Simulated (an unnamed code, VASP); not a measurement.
# Ba2TeSe: VASP beside the unnamed code

```xyz
4
Lattice="2.4201 1.3973 7.9317 -2.4201 1.3973 7.9317 0.0000 -2.7945 7.9317" Properties=species:S:1:pos:R:3 pbc="T T T"
Se    2.4201    1.3973    7.9317
Te    0.0000    0.0000   11.8975
Ba    0.0000    0.0000    6.0648
Ba    0.0000    0.0000   17.7303
```

Alike in both runs: task single point; functional r2SCAN; k mesh 6 × 6 × 6; no spin polarisation.

|  | VASP | unnamed code |
| --- | --- | --- |
| version | VASP 6.6.1 | unnamed code |
| potentials or method | VASP PAW PBE potentials, release 64 (Se, Te, Ba_sv) | plane waves, PAW |
| plane-wave cutoff (eV) | 520 | 500 |
| occupations | gaussian, width 0.01 eV | fixed |
| valence electrons in the cell | 32 | 52 |

VASP gave:

| Quantity | Value |
| --- | --- |
| gap on the k mesh at the Fermi level (eV) | 1.98 |
| pressure (GPa) | 0.4 |

**Question.** Estimate the unnamed code's values.

**Answer.** gap on the k mesh at the Fermi level (eV): 2.05; pressure (GPa): 0.0.

VASP's potentials were made for PBE, not for r2SCAN. VASP's potentials hold 32 valence electrons a cell and the unnamed code's 52, so a difference there can come from the potentials and not from the codes.

Neither program's run includes spin-orbit coupling.

Time and hardware:

- unnamed code: 14 s of wall time on 2 threads of an Arm Neoverse V1, started by `dft run input.yaml --threads 2 --pin off --max-ram 2764MiB --backend cpu --events-out ev --progress --plain --runs-dir out`.

Each run was timed once on a host shared with other jobs, which can slow it. A time includes anything else that the run computed. The unnamed code was a development build.
